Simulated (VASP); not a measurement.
# MgAg2SnSe4 (I-4) in VASP: notebook

The runs below take MgAg2SnSe4 through single point, with PBE.

Everything below comes from runs of VASP 6.6.1. Logs are shortened: lines on timing, memory, paths and dates and some standing lists are left out, and cuts for length are marked.

## 1. The cell of the first run

It takes space group I-4 (No. 82, tetragonal). Conventional cell: a = 6.101 Å, b = 6.101 Å, c = 11.783 Å, α = 90.00°, β = 90.00°, γ = 90.00°. Within 3.5 Å of Ag (site symmetry -4) lie 4 Se at 2.67 Å. Ag (site symmetry -4) has 4 Se at 2.65 Å within 3.5 Å. Within 3.4 Å of Mg (site symmetry -4) lie 4 Se at 2.58 Å. Sn (site symmetry -4) has 4 Se at 2.56 Å within 3.4 Å. Se (site symmetry 1) has 1 Sn at 2.56 Å and 1 Mg at 2.58 Å and 2 Ag at 2.65 to 2.67 Å within 3.4 Å.

## 2. Single point, PBE

The input, INCAR:

```
SYSTEM = MgAg2SnSe4
PREC     = Accurate       ! precision mode
ENCUT    = 520            ! plane-wave cutoff, eV
EDIFF    = 1E-7           ! SCF threshold, eV
ISMEAR   = -1             ! smearing method
SIGMA    = 0.02           ! smearing width, eV
LREAL    = .FALSE.        ! projectors in reciprocal space
LASPH    = .TRUE.         ! aspherical terms in the spheres
NELM     = 60             ! most SCF steps
ALGO     = Normal         ! electronic algorithm
ISIF     = 2              ! what is computed and relaxed
LWAVE    = .FALSE.        ! write WAVECAR
LCHARG   = .FALSE.        ! write CHGCAR
GGA      = PE             ! functional
NBANDS   = 41             ! bands
```

The input, KPOINTS:

```
regular mesh
0
G
  6 6 6
  0 0 0
```

The input, POSCAR:

```
MgAg2SnSe4
1.0
   -3.0504828271      3.0504828271      5.8916864834
    3.0504828271     -3.0504828271      5.8916864834
    3.0504828271      3.0504828271     -5.8916864834
Ag Mg Sn Se
2 1 1 4
Direct
    0.0000000000      0.0000000000      0.0000000000
    0.7500000000      0.2500000000      0.5000000000
    0.2500000000      0.7500000000      0.5000000000
    0.5000000000      0.5000000000      0.0000000000
    0.1379515743      0.6215999960      1.0100535124
    0.3784000040      0.3884535164      0.5163515783
    0.6115464836      0.1278980619     -0.0100535124
    0.8721019381      0.8620484257      0.4836484217
```

Potentials or basis: VASP PAW PBE potentials, release 64 (Ag, Mg, Sn_d, Se).

On the command line:

```bash
$ cat potpaw_PBE.64/Ag/POTCAR potpaw_PBE.64/Mg/POTCAR potpaw_PBE.64/Sn_d/POTCAR potpaw_PBE.64/Se/POTCAR > POTCAR
$ mpirun -np 1 vasp_std > vasp.out
```

OUTCAR:

```text
SYSTEM = MgAg2SnSe4
   PREC = Accurate
   ENCUT = 520
   EDIFF = 1E-7
   ISMEAR = -1
   LREAL = .FALSE.
   LASPH = .TRUE.
   NELM = 60
   ISIF = 2
   GGA = PE

 ion  position               nearest neighbor table
   1  0.000  0.000  0.000-   6 2.67   5 2.67   7 2.67   8 2.67
   2  0.750  0.250  0.500-   5 2.65   6 2.65   8 2.65   7 2.65
   3  0.250  0.750  0.500-   7 2.58   8 2.58   5 2.58   6 2.58
   4  0.500  0.500  0.000-   6 2.56   7 2.56   8 2.56   5 2.56
   5  0.138  0.622  0.010-   4 2.56   3 2.58   2 2.65   1 2.67
   6  0.378  0.388  0.516-   4 2.56   3 2.58   2 2.65   1 2.67
   7  0.612  0.128  0.990-   4 2.56   3 2.58   2 2.65   1 2.67
   8  0.872  0.862  0.484-   4 2.56   3 2.58   2 2.65   1 2.67

  LATTYP: Found a body centered tetragonal cell.
 ALAT       =     6.1009656542
 C/A-ratio  =     1.9313947389

  Lattice vectors:

 A1 = (  -3.0504828271,   3.0504828271,   5.8916864834)
 A2 = (   3.0504828271,  -3.0504828271,   5.8916864834)
 A3 = (   3.0504828271,   3.0504828271,  -5.8916864834)

Analysis of symmetry for initial positions (statically):
=====================================================================
 Subroutine PRICEL returns:
 Original cell was already a primitive cell.

 Routine SETGRP: Setting up the symmetry group for a
 body centered tetragonal supercell.

 Subroutine GETGRP returns: Found  4 space group operations
 (whereof  4 operations were pure point group operations)
 out of a pool of 16 trial point group operations.

The static configuration has the point symmetry S_4 .

Analysis of symmetry for dynamics (positions and initial velocities):
=====================================================================
 Subroutine PRICEL returns:
 Original cell was already a primitive cell.

 Routine SETGRP: Setting up the symmetry group for a
 body centered tetragonal supercell.

 Subroutine GETGRP returns: Found  4 space group operations
 (whereof  4 operations were pure point group operations)
 out of a pool of 16 trial point group operations.

The dynamic configuration has the point symmetry S_4 .

 Subroutine INISYM returns: Found  4 space group operations
 (whereof  4 operations are pure point group operations),
 and found     1 'primitive' translations

----------------------------------------------------------------------------------------

                                     Primitive cell

  volume of cell :     219.2991

  direct lattice vectors                    reciprocal lattice vectors
    -3.050482827  3.050482827  5.891686483     0.000000000  0.163908479  0.084865344
     3.050482827 -3.050482827  5.891686483     0.163908479  0.000000000  0.084865344
     3.050482827  3.050482827 -5.891686483     0.163908479  0.163908479  0.000000000

  length of vectors
     7.302250377  7.302250377  7.302250377     0.184575502  0.184575502  0.231801594

  position of ions in fractional coordinates (direct lattice)
     0.000000000  0.000000000  0.000000000
     0.750000000  0.250000000  0.500000000
     0.250000000  0.750000000  0.500000000
     0.500000000  0.500000000  0.000000000
     0.137951574  0.621599996  0.010053512
     0.378400004  0.388453516  0.516351578
     0.611546484  0.127898062  0.989946488
     0.872101938  0.862048426  0.483648422

  ion indices of the primitive-cell ions
   primitive index   ion index
                 1           1
                 2           2
                 3           3
                 4           4
                 5           5
                 6           6
                 7           7
                 8           8

----------------------------------------------------------------------------------------

 KPOINTS: regular mesh

Automatic generation of k-mesh.
 Grid dimensions read from file:
 generate k-points for:    6    6    6

 Generating k-lattice:

  Cartesian coordinates                     Fractional coordinates (reciprocal lattice)
     0.000000000  0.027318080  0.014144224     0.166666667 -0.000000000  0.000000000
     0.027318080  0.000000000  0.014144224    -0.000000000  0.166666667  0.000000000
     0.027318080  0.027318080  0.000000000     0.000000000  0.000000000  0.166666667

  Length of vectors
     0.030762584  0.030762584  0.038633599

  Shift w.r.t. Gamma in fractional coordinates (k-lattice)
     0.000000000  0.000000000  0.000000000

 Subroutine IBZKPT returns following result:
 ===========================================

 Found     36 irreducible k-points:

 Following reciprocal coordinates:
            Coordinates               Weight
  0.000000  0.000000  0.000000      1.000000
  0.166667  0.000000 -0.000000      8.000000
  0.333333 -0.000000  0.000000      8.000000
  0.500000  0.000000  0.000000      4.000000
  0.166667  0.166667  0.000000      8.000000
  0.333333  0.166667  0.000000      8.000000
[... 16 lines left out ...]
  0.333333 -0.333333  0.166667      4.000000
 -0.166667  0.333333  0.166667      8.000000
 [... further k-points ...]
   k-points           NKPTS =     36   k-points in BZ     NKDIM =     36   number of bands    NBANDS=     41
   number of dos      NEDOS =    301   number of ions     NIONS =      8
   total plane-waves  NPLWV = 157464
   dimension x,y,z NGX =    54 NGY =   54 NGZ =   54
   dimension x,y,z NGXF=   108 NGYF=  108 NGZF=  108
   ions per type =               2   1   1   4
   NGX,Y,Z   is equivalent  to a cutoff of  12.29, 12.29, 12.29 a.u.
   NGXF,Y,Z  is equivalent  to a cutoff of  24.59, 24.59, 24.59 a.u.
 SYSTEM =  MgAg2SnSe4
   PREC   = accura    normal or accurate (medium, high low for compatibility)
   ISTART =      0    job   : 0-new  1-cont  2-samecut
   ICHARG =      2    charge: 1-file 2-atom 10-const
   ISPIN  =      1    spin polarized calculation?
   LNONCOLLINEAR =      F non collinear calculations
   LSORBIT =      F    spin-orbit coupling
   LASPH  =      T    aspherical Exc in radial PAW
   ENCUT  =  520.0 eV  38.22 Ry    6.18 a.u.  13.58 13.58 13.58*2*pi/ulx,y,z
   NELM   =     60;   NELMIN=  2; NELMDL= -5     # of ELM steps
   EDIFF  = 0.1E-06   stopping-criterion for ELM
   LREAL  =      F    real-space projection
   EDIFFG = 0.1E-05   stopping-criterion for IOM
   NSW    =      0    number of steps for IOM
   IBRION =     -1    ionic relax: 0-MD 1-quasi-New 2-CG
   NFREE  =      0    steps in history (QN), initial steepest desc. (CG)
   ISIF   =      2    stress and relaxation
   ISYM   =      2    0-nonsym 1-usesym 2-fastsym
   POTIM  = 0.5000    time-step for ionic-motion
   TEBEG  =    0.0;   TEEND  =   0.0 temperature during run
   PSTRESS=    0.0 pullay stress
   NELECT =      62.0000    total number of electrons
   NUPDOWN=      -1.0000    fix difference up-down
   EMIN   =  10.00;   EMAX   =-10.00  energy-range for DOS
   EFERMI =   0.00;   METHOD = LEGACY
   ISMEAR =    -1;   SIGMA  =   0.02  broadening in eV -4-tet -1-fermi 0-gaus
   EFERMI_NEDOS =   21; number of points for ismear=-14 and -15
   IALGO  =     38    algorithm
   IMIX   =      4    mixing-type and parameters
     AMIX     =   0.40;   BMIX     =  1.00
     AMIX_MAG =   1.60;   BMIX_MAG =  1.00
  volume/ion in A,a.u.               =      27.41       184.99
  Fermi-wavevector in a.u.,A,eV,Ry     =   1.074467  2.030448 15.707649  1.154480
  Thomas-Fermi vector in A             =   2.210296
   LORBIT       =      0    0 simple, 1 ext, 2 COOP (PROOUT), +10 PAW based schemes
   GGA     = PE    functional components
   LHFCALC =     F    Hartree Fock is set to
   AEXX    =    0.0000 exact exchange contribution
   IVDW    =     0    specifies the selected vdW correction
   LEPSILON=     F    determine dielectric tensor
   LRPA    =     F    only Hartree local field effects (RPA)
 non-spin polarized calculation
  energy-cutoff  :      520.00
  volume of cell :      219.30
 maximum number of plane-waves:      5922
   NGX = 27   NGY = 27   NGZ = 27

 number of electron      61.9999998 magnetization

 Free energy of the ion-electron system (eV)
  ---------------------------------------------------
  ext. energy  EPLUGINS =         0.00000000
  ---------------------------------------------------
  free energy    TOTEN  =       -28.77713834 eV

  energy without entropy =      -28.77713786  energy(sigma->0) =      -28.77713810

 E-fermi :   3.0191     XC(G=0):  -8.8007

 val. band max:        2.8375031160   @ k =   0.0000   0.0000   0.0000
 cond. band min:       3.1987798411   @ k =   0.0000   0.0000   0.0000
 fundamental gap:      0.3612767251
 Fermi energy:         3.0190999061

 k-point     1 :       0.0000    0.0000    0.0000
  band No.  band energies     occupation
      1     -18.8964      2.00000
      2     -18.8943      2.00000
      3     -18.8943      2.00000
      4     -18.8315      2.00000
      5     -18.8270      2.00000
      6     -10.4009      2.00000
[... 33 lines left out ...]
     40       8.1215      0.00000
     41       8.8975      0.00000

 k-point     2 :       0.1667    0.0000   -0.0000
  band No.  band energies     occupation
      1     -18.8965      2.00000
      2     -18.8943      2.00000
      3     -18.8943      2.00000
      4     -18.8315      2.00000
      5     -18.8270      2.00000
      6     -10.3515      2.00000
[... 33 lines left out ...]
     40       8.4459      0.00000
     41       8.7346      0.00000

 k-point     3 :       0.3333   -0.0000    0.0000
  band No.  band energies     occupation
      1     -18.8965      2.00000
      2     -18.8944      2.00000
      3     -18.8943      2.00000
      4     -18.8314      2.00000
      5     -18.8270      2.00000
      6     -10.2297      2.00000
[... 33 lines left out ...]
     40       8.6099      0.00000
     41       8.8668      0.00000

 k-point     4 :       0.5000    0.0000    0.0000
  band No.  band energies     occupation
      1     -18.8965      2.00000
      2     -18.8944      2.00000
      3     -18.8943      2.00000
      4     -18.8314      2.00000
      5     -18.8269      2.00000
      6     -10.1460      2.00000
[... 825 lines left out ...]
     40       8.7576      0.00000
     41       9.1013      0.00000

 k-point    23 :       0.3333   -0.3333    0.1667
  band No.  band energies     occupation
      1     -18.8966      2.00000
      2     -18.8944      2.00000
      3     -18.8943      2.00000
      4     -18.8314      2.00000
      5     -18.8269      2.00000
      6     -10.1291      2.00000
[... 33 lines left out ...]
     40       8.8173      0.00000
     41       9.0877      0.00000

 k-point    24 :      -0.1667    0.3333    0.1667
  band No.  band energies     occupation
      1     -18.8965      2.00000
      2     -18.8944      2.00000
      3     -18.8943      2.00000
      4     -18.8314      2.00000
      5     -18.8269      2.00000
      6     -10.1478      2.00000
[... 33 lines left out ...]
     40       8.6235      0.00000
     41       8.7548      0.00000

 [... further k-points ...]
[... 5 lines left out ...]
  --------------------------------------------------------------------------------------
  -------------------------------------------------------------------------------------
  Total        2.0283205      2.0283205      2.0631000      0.0000004      0.0000000      0.0000000
  in kB       14.8187094     14.8187094     15.0728044      0.0000026      0.0000000      0.0000000
  external PRESSURE =      14.9034078 kB  Pullay stress =       0.0000000 kB

 VOLUME and BASIS-vectors are now :
 -----------------------------------------------------------------------------
  energy-cutoff  :      520.00
  volume of cell :      219.30
      direct lattice vectors                 reciprocal lattice vectors
    -3.050482827  3.050482827  5.891686483     0.000000000  0.163908479  0.084865344
     3.050482827 -3.050482827  5.891686483     0.163908479  0.000000000  0.084865344
     3.050482827  3.050482827 -5.891686483     0.163908479  0.163908479  0.000000000

 POSITION                                       TOTAL-FORCE (eV/Angst)
 -----------------------------------------------------------------------------------
      0.00000      0.00000      0.00000        -0.000000      0.000000     -0.000000
     -0.00000      3.05048      2.94584        -0.000000      0.000000     -0.000000
      3.05048     -0.00000      2.94584        -0.000000      0.000000     -0.000000
      0.00000      0.00000      5.89169        -0.000000      0.000000      0.000000
      1.50603     -1.44469      4.41581         0.108177     -0.165853     -0.110043
      1.60579      1.54445      1.47588        -0.165853     -0.108177      0.110043
      1.54445      4.49518     -1.47588        -0.108177      0.165853     -0.110043
      1.44469      1.50603      7.36757         0.165853      0.108177      0.110043
 -----------------------------------------------------------------------------------
    total drift:                                0.000001      0.000001     -0.000000

  FREE ENERGIE OF THE ION-ELECTRON SYSTEM (eV)
  ---------------------------------------------------
  free  energy   TOTEN  =       -28.7771383373 eV

  energy  without entropy=      -28.7771378619  energy(sigma->0) =      -28.77713810
```

It took 8 min on 1 thread of Intel Xeon Platinum 8259CL at 2.50GHz (Skylake/Cascade Lake), shared host; peak memory 0.62 GiB.

What came out:

| Item | Value |
| --- | --- |
| Free energy | -28.7771 eV |
| Pressure | 1.5 GPa |
| Largest force | 0.227 eV/Å |
| Band gap on the k mesh | 0.36 eV |

Forces on the atoms (eV/Å):
```
Ag   0.000  0.000  0.000
Ag   0.000  0.000  0.000
Mg   0.000  0.000  0.000
Sn   0.000  0.000  0.000
Se   0.108 -0.166 -0.110
Se  -0.166 -0.108  0.110
Se  -0.108  0.166 -0.110
Se   0.166  0.108  0.110
```

Caveat: semilocal functionals underestimate gaps, and a narrow one can read as zero; spin-orbit coupling is left out, which moves the levels of the heavy elements.

(Part 1 of 2 ends here.)
